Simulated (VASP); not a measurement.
Input of a VASP 6.6.1 run:

INCAR

```
ALGO = Normal
EDIFF = 1E-6
ENCUT = 520
GGA = PE
ISIF = 2
ISMEAR = 0
LASPH = True
LCHARG = False
LREAL = False
LWAVE = False
NBANDS = 46
NELM = 100
PREC = Accurate
SIGMA = 0.1
```

The input KPOINTS:

```
k-points
0
Gamma
  4 4 2
```

File POSCAR:

```
Ga4AsP3
1.0
    3.9346742000      0.0000000000      0.0000000000
    0.0000000000      3.9346742000      0.0000000000
    0.0000000000      0.0000000000     11.1296025000
Ga P As
4 3 1
Direct
    0.5000000000      0.0000000000      0.8679640000
    0.0000000000      0.5000000000      0.6225670000
    0.5000000000      0.0000000000      0.3774330000
    0.0000000000      0.5000000000      0.1320360000
    0.0000000000      0.0000000000      0.5000000000
    0.5000000000      0.5000000000      0.2546580000
    0.5000000000      0.5000000000      0.7453420000
    0.0000000000      0.0000000000      0.0000000000
```

Potentials or basis: VASP PAW PBE potentials, release 64 (Ga_d, P, As).

Run with:

```console
$ cat potpaw_PBE.64/Ga_d/POTCAR potpaw_PBE.64/P/POTCAR potpaw_PBE.64/As/POTCAR > POTCAR
$ mpirun -np 1 vasp_std > vasp.out
```

(1) What does it give for the largest force?

(2) What does it give for the band gap on the k mesh?

(3) What does it give for the pressure?

Answers

(1) 0.008 eV/Å.

(2) 1.16 eV.

(3) 0.1 GPa.

Time and hardware: the PBE single point behind this (8 atoms in its input) took 57 s of wall time on one MPI rank of Intel Xeon Platinum 8559C (Emerald Rapids). The host was shared with other jobs, which can slow a run.
